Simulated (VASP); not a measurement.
ZnCu2SnS4: single point with PBE

Crystal: ZnCu2SnS4.

```
Cu Zn Sn S
1.0
    -2.76131    2.76131    5.52181
     2.76131   -2.76131    5.52181
     2.76131    2.76131   -5.52181
Cu Zn Sn S
2 1 1 4
Cartesian
  0.0000 0.0000 0.0000
  0.0000 2.7613 2.7609
  2.7613 0.0000 2.7609
  0.0000 0.0000 5.5218
  4.1876 1.2904 -1.4289
  1.2904 1.3351 1.4289
  -1.4263 1.4709 4.0930
  1.4709 1.4263 6.9507
```

| Item | Value |
| --- | --- |
| Program | VASP 6.6.1 |
| Task | single point |
| Functional | PBE |
| Potentials or basis | VASP PAW PBE potentials, release 64 (Cu, Zn, Sn_d, S) |
| Cutoff | 520 eV |
| k mesh | 6 × 6 × 6 |
| Occupations | gaussian, width 0.01 eV |
| Spin | no spin polarisation |
| Dipole correction | no |
| Further INCAR settings | ALGO = Normal; EDIFF = 1e-06; NBANDS = 46 |

The pressure is -1.8 GPa, the largest force is 0.084 eV/Å and the band gap on the k mesh is 0.02 eV.

Forces on the atoms (eV/Å):
```
Cu   0.000  0.000  0.000
Cu   0.000  0.000  0.000
Zn   0.000  0.000  0.000
Sn   0.000  0.000  0.000
S   -0.040  0.062  0.040
S    0.062  0.040 -0.040
S    0.040 -0.062  0.040
S   -0.062 -0.040 -0.040
```

Levels at points of the mesh, in eV from the valence-band top:
| k point | band 32 | band 33 | band 34 | band 35 | band 36 | band 37 | band 38 | band 39 | band 40 | band 41 |
| --- | --- | --- | --- | --- | --- | --- | --- | --- | --- | --- |
| (0.00, 0.00, 0.00) | -1.48 | -1.33 | -0.04 | -0.04 | 0.00 | 0.02 | 2.02 | 2.64 | 3.62 | 3.62 |
| (0.50, 0.00, 0.00) | -1.20 | -1.08 | -1.01 | -0.91 | -0.44 | 1.35 | 3.03 | 3.20 | 3.97 | 4.04 |
| (0.50, 0.50, 0.00) | -1.17 | -0.74 | -0.65 | -0.45 | -0.34 | 0.43 | 2.20 | 3.03 | 3.96 | 4.14 |
| (0.50, 0.50, 0.50) | -1.04 | -1.03 | -1.03 | -0.76 | -0.76 | 1.10 | 2.06 | 2.06 | 2.33 | 3.13 |

Run time: 5.8 min on 1 thread of Intel(R) Xeon(R) Platinum 8488C (Sapphire Rapids), on a shared host, peak memory 0.52 GiB.

Caveat: semilocal functionals underestimate gaps, and a narrow one can read as zero; spin-orbit coupling is left out, which moves the levels of the heavy elements. A k mesh can miss the band edges.
